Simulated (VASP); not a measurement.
Here is a VASP 6.6.1 calculation.

Contents of INCAR:

```
PREC     = Accurate       # precision mode
ENCUT    = 500            # plane-wave cutoff, eV
EDIFF    = 1E-6           # SCF threshold, eV
ISMEAR   = 0              # smearing method
SIGMA    = 0.01           # smearing width, eV
LREAL    = False          # projectors in reciprocal space
LASPH    = True           # aspherical terms in the spheres
NELM     = 120            # most SCF steps
ALGO     = Normal         # electronic algorithm
ISIF     = 2              # what is computed and relaxed
LWAVE    = False          # write WAVECAR
LCHARG   = False          # write CHGCAR
GGA      = CA             # functional
NBANDS   = 16             # bands
GGA_COMPAT= False
```

File KPOINTS:

```
Automatic mesh
0
Gamma
  4 4 4
```

File POSCAR:

```
B2SbP
1.0
    1.7340726544      1.0011673138      5.6870624058
   -1.7340726544      1.0011673138      5.6870624058
    0.0000000000     -2.0023346276      5.6870624058
P Sb B
1 1 2
Direct
    0.0022211912      0.0022211912      0.0022211912
    0.4991154555      0.4991154555      0.4991154555
    0.6331683192      0.6331683192      0.6331683192
    0.1154950342      0.1154950342      0.1154950342
```

Potentials or basis: VASP PAW LDA potentials, release 64 (P, Sb, B).

Run with:

```console
$ cat potpaw_LDA.64/P/POTCAR potpaw_LDA.64/Sb/POTCAR potpaw_LDA.64/B/POTCAR > POTCAR
$ mpirun -np 1 vasp_std > vasp.out
```

**Question.** What does it give for the largest force?

**Answer.** 0.141 eV/Å.

**Question.** What does it give for the pressure?

**Answer.** -3.6 GPa.

**Question.** Predict the band gap on the k mesh.

**Answer.** 0.45 eV (least direct gap 1.55 eV).

Forces in eV/Å, atoms in the order of the input:
```
P    0.000  0.000  0.027
Sb   0.000  0.000 -0.013
B    0.000  0.000  0.127
B    0.000  0.000 -0.141
```

Caveat: the k points lie up to 0.53 Å⁻¹ apart; semilocal functionals underestimate gaps, and a narrow one can read as zero; spin-orbit coupling is left out, which moves the levels of the heavy elements. A k mesh can miss the band edges.

The LDA single point behind this (4 atoms in its input) took 33 s (wall time) on one MPI rank of Intel Xeon 8481C. The host was shared with other jobs, which can slow a run.
